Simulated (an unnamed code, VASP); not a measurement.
One calculation of Ta2Si2O, two programs

```
Ta Si O
1.0
     2.28192    1.31747    4.93004
    -2.28192    1.31747    4.93004
     0.00000   -2.63494    4.93004
Ta Si O
2 2 1
Direct
  0.69550 0.69550 0.69550
  0.30450 0.30450 0.30450
  0.17035 0.17035 0.17035
  0.82965 0.82965 0.82965
  0.00000 0.00000 0.00000
```

Alike in both runs: task relaxation of cell and atoms; functional PBE; k mesh 6 × 6 × 6; occupations gaussian, width 0.1 eV; no spin polarisation.

|  | VASP | unnamed code |
| --- | --- | --- |
| version | VASP 6.6.1 | unnamed code |
| potentials or method | VASP PAW PBE potentials, release 64 (Ta_pv, Si, O) | scalar-relativistic, plane waves, PAW |
| plane-wave cutoff (eV) | 600 | 420 |
| valence electrons in the cell | 36 | 40 |

The unnamed code gave:

```
gap on the k mesh at the Fermi level, each at its own relaxed structure (eV)  : none
relaxed volume (Å³/atom)                                                      : 14.35
relaxed length of the cell vector where the two differ most in proportion (Å) : 7.397
```

Q: What did VASP give for the same quantities?

A: gap on the k mesh at the Fermi level, each at its own relaxed structure (eV): none; relaxed volume (Å³/atom): 14.31; relaxed length of the cell vector where the two differ most in proportion (Å): 7.303.

A gap of «none» marks a metal or a gap that the smearing closes. VASP's potentials hold 36 valence electrons a cell and the unnamed code's 40, so a difference there can come from the potentials and not from the codes.

Spin-orbit coupling is off throughout. Noted on VASP's run: the volume moved by over 15 %.

How long it took:

- unnamed code: 48 s of wall time on 1 thread of an Intel Xeon 6975P-C (Granite Rapids), started by `dft run input.yaml --threads 1 --pin off --max-ram 2560MiB --backend cpu --events-out ev --progress --plain --runs-dir out`.

Each run was timed once on a host shared with other jobs, which can slow it. The unnamed code's time covers its whole relaxation, of 20 steps. The unnamed code was a development build. These times show the scale of the cost.
